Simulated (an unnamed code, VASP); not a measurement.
One calculation of HfO2, two programs

The input INCAR:

```
SYSTEM = HfO2
  PREC = Accurate
  ENCUT = 520
  EDIFF = 1E-6
  ISMEAR = 0
  SIGMA = 0.05
  LREAL = Auto
  LASPH = .True.
  NELM = 100
  ALGO = Normal
  ISIF = 2
  LWAVE = .False.
  LCHARG = .False.
  LDIPOL = .True.
  IDIPOL = 3
  DIPOL = 0.5 0.5 0.458
  GGA = PE
  IVDW = 12
  NBANDS = 106
```

KPOINTS

```
regular mesh
0
Gamma
  2 3 1
  0 0 0
```

File POSCAR:

```
HfO2
1.0
    7.1741418864      0.0000000000      0.0000000000
    0.0000000000      5.0728843771      0.0000000000
    0.0000000000      0.0000000000     23.3806064148
Hf O
8 16
Direct
    0.2500000000      0.5000000000      0.3421639225
    0.7500000000      0.5000000000      0.3421639225
    0.5000000000      0.0000000000      0.4188743140
    0.0000000000      0.0000000000      0.4188743140
    0.7500532810      0.5000000000      0.5039960718
    0.2499467190      0.5000000000      0.5039960718
    0.0000000000      0.0000000000      0.5649339921
    0.5000000000      0.0000000000      0.5643902067
    0.5000000000      0.7500000000      0.3421639225
    0.0000000000      0.7500000000      0.3421639225
    0.5000000000      0.2500000000      0.3421639225
    0.0000000000      0.2500000000      0.3421639225
    0.7500000000      0.2500000000      0.4188743140
    0.2500000000      0.2500000000      0.4188743140
    0.7500000000      0.7500000000      0.4188743140
    0.2500000000      0.7500000000      0.4188743140
    0.0000000000      0.7479697952      0.4972808906
    0.5000000000      0.7476261262      0.4969389428
    0.0000000000      0.2520302048      0.4972808906
    0.5000000000      0.2523738738      0.4969389428
    0.2505626779      0.2405502590      0.5750403445
    0.7494373221      0.2405502590      0.5750403445
    0.2505626779      0.7594497410      0.5750403445
    0.7494373221      0.7594497410      0.5750403445
```

Input for the unnamed code:

```yaml
crystal:
  lattice:
    - [7.1741418864, 0.0, 0.0]
    - [0.0, 5.0728843771, 0.0]
    - [0.0, 0.0, 23.3806064148]
  atoms:
    - { symbol: Hf, position: [0.25, 0.5, 0.3421639225] }
    - { symbol: Hf, position: [0.75, 0.5, 0.3421639225] }
    - { symbol: O, position: [0.5, 0.75, 0.3421639225] }
    - { symbol: O, position: [0.0, 0.75, 0.3421639225] }
    - { symbol: O, position: [0.5, 0.25, 0.3421639225] }
    - { symbol: O, position: [0.0, 0.25, 0.3421639225] }
    - { symbol: Hf, position: [0.5, 0.0, 0.418874314] }
    - { symbol: Hf, position: [0.0, 0.0, 0.418874314] }
    - { symbol: O, position: [0.75, 0.25, 0.418874314] }
    - { symbol: O, position: [0.25, 0.25, 0.418874314] }
    - { symbol: O, position: [0.75, 0.75, 0.418874314] }
    - { symbol: O, position: [0.25, 0.75, 0.418874314] }
    - { symbol: Hf, position: [0.750053281, 0.5, 0.5039960718] }
    - { symbol: Hf, position: [0.249946719, 0.5, 0.5039960718] }
    - { symbol: O, position: [0.0, 0.7479697952, 0.4972808906] }
    - { symbol: O, position: [0.5, 0.7476261262, 0.4969389428] }
    - { symbol: O, position: [0.0, 0.2520302048, 0.4972808906] }
    - { symbol: O, position: [0.5, 0.2523738738, 0.4969389428] }
    - { symbol: Hf, position: [0.0, 0.0, 0.5649339921] }
    - { symbol: Hf, position: [0.5, 0.0, 0.5643902067] }
    - { symbol: O, position: [0.2505626779, 0.240550259, 0.5750403445] }
    - { symbol: O, position: [0.7494373221, 0.240550259, 0.5750403445] }
    - { symbol: O, position: [0.2505626779, 0.759449741, 0.5750403445] }
    - { symbol: O, position: [0.7494373221, 0.759449741, 0.5750403445] }
basis:
  ecutwfc: 420
kpoints:
  mp_grid: { grid: [2, 3, 1] }
hamiltonian:
  xc: pbe
  dispersion: d3bj
scf:
  occupations: { method: gaussian, width: 0.05 }
output:
  forces: true
  eigenvalues: true
  write_density: true
  volumetric_format: npy
efield:
  axis: 3
  dipole_correction: true
  ramp_width: 0.04
```

Alike in both runs: task single point; functional PBE; dispersion D3(BJ); k mesh 2 × 3 × 1; occupations gaussian, width 0.05 eV; no spin polarisation.

```csv
,VASP,unnamed code
version,VASP 6.6.1,unnamed code
potentials or method,"VASP PAW PBE potentials, release 64 (Hf_pv, O)","scalar-relativistic, plane waves, PAW"
plane-wave cutoff (eV),520,420
valence electrons in the cell,176,304
```

The unnamed code gave:

| Property | Result |
| --- | --- |
| gap on the k mesh at the Fermi level (eV) | 1.67 |
| least direct gap on the mesh (eV) | 1.67 |
| rms of the force components (eV/Å) | 0.984 |

**Question.** Estimate VASP's values.

**Answer.** gap on the k mesh at the Fermi level (eV): 1.65; least direct gap on the mesh (eV): 1.65; rms of the force components (eV/Å): 1.010.

VASP's potentials hold 176 valence electrons a cell and the unnamed code's 304, so a difference there can come from the potentials and not from the codes.

The k mesh is coarse, so the values compare programs but aren't converged. Spin-orbit coupling is off throughout.

How long it took:

- unnamed code: 12 s of wall time on 8 threads of an Intel Xeon Platinum 8488C (Sapphire Rapids), started by `dft run input.yaml --threads 8 --pin off --max-ram 20480MiB --backend cpu --events-out ev --progress --plain --runs-dir out`.

Each run was timed once on a host shared with other jobs, which can slow it. A run may also have computed things that aren't shown. The unnamed code was a development build. These times show the scale of the cost.
